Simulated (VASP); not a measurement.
Set up this calculation in VASP 6.6.1, as the native input.

| Item | Value |
| --- | --- |
| Task | relaxation of the atoms |
| Functional | PBEsol |
| Potentials or basis | VASP PAW PBE potentials, release 64 (In_d, P) |
| Cutoff | 450 eV |
| k mesh | 10 × 10 × 10 |
| Occupations | gaussian, width 0.02 eV |
| Spin | no spin polarisation |
| Dipole correction | no |
| Further INCAR settings | ALGO = Normal; EDIFF = 1e-07; IBRION = 2; EDIFFG = -0.002; NSW = 60 |

The structure of InP lies in POSCAR:

```
InP
1.0
    0.0000000000      3.0332421439      2.8302976983
    3.0332421439      0.0000000000      2.8302976983
    3.0332421439      3.0332421439      0.0000000000
In P
1 1
Direct
    0.0000000000      0.0000000000      0.0000000000
    0.2500000000      0.2500000000      0.2500000000
```

This cell differs from its parent crystal: strained cell.

These files were run (other wordings do the same):

INCAR

```
PREC     = Accurate       # precision mode
ENCUT    = 450            # plane-wave cutoff, eV
EDIFF    = 1E-7           # SCF threshold, eV
ISMEAR   = 0              # smearing method
SIGMA    = 0.02           # smearing width, eV
LREAL    = F              # projectors in reciprocal space
LASPH    = T              # aspherical terms in the spheres
NELM     = 120            # most SCF steps
ALGO     = Normal         # electronic algorithm
ISIF     = 2              # what is computed and relaxed
LWAVE    = F              # write WAVECAR
LCHARG   = F              # write CHGCAR
GGA      = PS             # functional
IBRION   = 2              # ionic algorithm
NSW      = 60             # ionic steps
EDIFFG   = -0.002         # ionic threshold
GGA_COMPAT= F            
NELMIN   = 4
```

KPOINTS

```
Automatic mesh
0
Gamma
  10 10 10
```

Potentials or basis: VASP PAW PBE potentials, release 64 (In_d, P).

The run is started by

```bash
$ cat potpaw_PBE.64/In_d/POTCAR potpaw_PBE.64/P/POTCAR > POTCAR
$ mpirun -np 1 vasp_std > vasp.out
```

Results of the run:

```
Pressure after relaxing : -1.7 GPa
Band gap on the k mesh  : 0.22 eV
```

Caveat: the cell differs from its parent crystal (strained cell); semilocal functionals underestimate gaps, and a narrow one can read as zero; the PAW data sets were made with another functional, which shifts forces and pressure a little; spin-orbit coupling is left out, which moves the levels of the heavy elements.

Run time: 83 s on 1 thread of Intel Xeon 8259CL, with other jobs on the host, peak memory 0.21 GiB.
